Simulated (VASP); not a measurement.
# AlHF2 (P-3m1) in VASP: a series of runs, part 2 of 2

VASP 6.6.1.

## Step 3: Relaxation of cell and atoms, PBE, collinear spin

INCAR reads:

```
SYSTEM = AlHF2
PREC = Accurate
ENCUT = 600
EDIFF = 1E-7
ISMEAR = 0
SIGMA = 0.1
LREAL = .False.
LASPH = .True.
NELM = 200
ALGO = Normal
ISIF = 3
LWAVE = .False.
LCHARG = .False.
ISPIN = 2
MAGMOM = 0 0 1 1
LORBIT = 11
GGA = PE
IBRION = 2
NSW = 90
EDIFFG = -0.04
GGA_COMPAT = .False.
NELMIN = 4
```

KPOINTS reads:

```
regular mesh
0
Gamma
  6 6 4
  0 0 0
```

POSCAR reads:

```
AlHF2
1.0
    3.0037937200      0.0000000000      0.0000000000
   -1.5018968600      2.6013616700      0.0000000000
    0.0000000000      0.0000000000      5.3491229100
Al H F
1 1 2
Direct
    0.0000000000      0.0000000000      0.0000000000
    0.0000000000      0.0000000000      0.5000000000
    0.3333333300      0.6666666700      0.2483033800
    0.6666666700      0.3333333300      0.7516966200
```

Potentials or basis: VASP PAW PBE potentials, release 64 (Al, H, F).

On the command line:

```
$ cat potpaw_PBE.64/Al/POTCAR potpaw_PBE.64/H/POTCAR potpaw_PBE.64/F/POTCAR > POTCAR
$ mpirun -np 1 vasp_std > vasp.out
```

OUTCAR:

```text
SYSTEM = AlHF2
   PREC = Accurate
   ENCUT = 600
   EDIFF = 1E-7
   ISMEAR = 0
   LREAL = .False.
   LASPH = .True.
   NELM = 200
   ISIF = 3
   ISPIN = 2
   LORBIT = 11
   GGA = PE
   IBRION = 2
   NSW = 90
   EDIFFG = -0.04
   NELMIN = 4

 ion  position               nearest neighbor table
   1  0.000  0.000  0.000-   3 2.18   4 2.18   4 2.18   3 2.18   4 2.18   3 2.18
   2  0.000  0.000  0.500-
   3  0.333  0.667  0.248-   1 2.18   1 2.18   1 2.18
   4  0.667  0.333  0.752-   1 2.18   1 2.18   1 2.18

  LATTYP: Found a hexagonal cell.
 ALAT       =     3.0037937200
 C/A-ratio  =     1.7807890317

  Lattice vectors:

 A1 = (   3.0037937200,   0.0000000000,   0.0000000000)
 A2 = (  -1.5018968600,   2.6013616700,   0.0000000000)
[... 1967 lines left out ...]

 number of electron      18.0000024 magnetization      -0.0000000
[... 77 lines left out ...]
 number of electron      18.0000023 magnetization      -0.0000000

 number of electron      18.0000023 magnetization       0.0000000

 Free energy of the ion-electron system (eV)
  ---------------------------------------------------
  ext. energy  EPLUGINS =         0.00000000
  ---------------------------------------------------
  free energy    TOTEN  =       -18.43393177 eV

  energy without entropy =      -18.43393177  energy(sigma->0) =      -18.43393177

 E-fermi :   2.9540     XC(G=0): -10.2223

 val. band max:        2.4414098841   @ k =   0.3333   0.3333   0.5000
 cond. band min:       6.0801210718   @ k =   0.0000   0.0000   0.5000
 fundamental gap:      3.6387111877
 Fermi energy:         2.9539954373
[... 850 lines left out ...]
  FREE ENERGIE OF THE ION-ELECTRON SYSTEM (eV)
  ---------------------------------------------------
  free  energy   TOTEN  =       -18.4339317662 eV

  energy  without entropy=      -18.4339317662  energy(sigma->0) =      -18.43393177

 reached required accuracy - stopping structural energy minimisation

 total charge

# of ion       s       p       d       tot
------------------------------------------
    1        0.290   0.284   0.000   0.573
    2        0.637   0.004   0.000   0.641
    3        1.746   4.394   0.000   6.140
    4        1.746   4.394   0.000   6.140
--------------------------------------------------
tot          4.419   9.076   0.000  13.495

 magnetization (x)

# of ion       s       p       d       tot
------------------------------------------
    1        0.000   0.000   0.000   0.000
    2       -0.000   0.000   0.000  -0.000
    3       -0.000  -0.000   0.000  -0.000
    4       -0.000  -0.000   0.000  -0.000
--------------------------------------------------
tot         -0.000   0.000   0.000   0.000
```

CONTCAR:

```text
AlHF2
   1.00000000000000
     3.4960296518246241    0.0000000000000000    0.0000000000000000
    -1.7480148259123121    3.0276504919495655   -0.0000000000000000
    -0.0000000000000000   -0.0000000000000000    3.3543632167966715
  Al              H               F
     1     1     2
Direct
     1.0000000000000000    0.0000000000000000    0.0000000000000000
     1.0000000000000000    0.0000000000000000    0.5000000000000000
     0.3333333300000021    0.6666666699999979    0.1515226452870201
     0.6666666699999979    0.3333333300000021    0.8484773547129797

  0.00000000E+00  0.00000000E+00  0.00000000E+00
  0.00000000E+00  0.00000000E+00  0.00000000E+00
  0.00000000E+00  0.00000000E+00  0.00000000E+00
  0.00000000E+00  0.00000000E+00  0.00000000E+00
```

Wall time 10 min (1 thread of Intel Xeon 8259CL, shared host); peak memory 0.21 GiB.

What came out:

```
Free energy                                           : -18.4339 eV
Relaxed volume                                        : 8.88 Å³/atom
Relaxed cell                                          : a = 3.496 Å, b = 3.496 Å, c = 3.354 Å, α = 90.00°, β = 90.00°, γ = 120.00°
Space group after relaxing (to 0.1 Å)                 : P-3m1 (No. 164)
Energy gained by relaxing                             : 1040.8 meV/atom
Ionic steps                                           : 27
Pressure after relaxing                               : 0.0 GPa
Largest force after relaxing                          : 0.036 eV/Å
Band gap on the k mesh                                : 3.64 eV (least direct gap 3.73 eV)
Net moment                                            : 0.00 μB per cell
Valence electrons inside the program's atomic spheres : Al 0.57; H 0.64; F 6.14
```

Forces in eV/Å, atoms in the order of the input:
```
Al   0.000  0.000  0.000
H    0.000  0.000  0.000
F    0.000  0.000 -0.036
F    0.000  0.000  0.036
```

Stress tensor (GPa, compression positive):
```
-0.12  0.00  0.00
 0.00 -0.12  0.00
 0.00  0.00  0.15
```

Step by step:
```csv
step,energy change (eV),largest force (eV/Å),pressure (GPa),volume (Å³)
1,0.0000,1.5477,1.14,41.80
2,-0.2654,1.4757,2.03,42.24
3,-1.4856,2.1668,-4.90,43.44
4,-2.8341,0.8658,-3.51,45.28
5,-3.0821,0.8958,-4.84,44.88
6,-3.6467,0.4500,-9.95,42.72
7,-3.6787,0.3333,-10.84,42.09
8,-3.6692,0.3912,-10.41,42.41
9,-3.8268,0.4955,-2.76,38.90
10,-3.8377,0.5266,0.01,37.91
11,-3.8378,0.5295,0.28,37.82
12,-3.8624,0.5461,-0.29,37.73
13,-3.9210,0.5238,-1.98,37.47
14,-3.9266,0.2156,-4.99,36.92
15,-3.9446,0.4043,-3.60,37.19
16,-3.9543,0.3948,-3.49,37.09
17,-3.9815,0.3566,-3.17,36.81
18,-4.0264,0.2356,-2.56,36.25
19,-4.0561,0.1772,-1.29,35.14
20,-4.0581,0.0583,-1.62,35.40
21,-4.0926,0.0376,-0.77,35.25
22,-4.1492,0.0331,2.09,34.79
23,-4.1530,0.0607,3.18,34.62
24,-4.1599,0.0125,1.67,35.02
25,-4.1629,0.0481,-0.17,35.52
26,-4.1629,0.0451,-0.08,35.50
27,-4.1630,0.0364,-0.03,35.51
```

Final structure:
```xyz
4
Lattice="3.4960 0.0000 0.0000 -1.7480 3.0277 0.0000 0.0000 0.0000 3.3544" Properties=species:S:1:pos:R:3 pbc="T T T"
Al    3.4960    0.0000    0.0000
H     3.4960    0.0000    1.6772
F     0.0000    2.0184    0.5083
F     1.7480    1.0092    2.8461
```

Caveat: the volume moved by over 15 % at a fixed basis, so the end points are rough.

The gap in the log of VASP goes by the Fermi energy; the results here count the filled bands.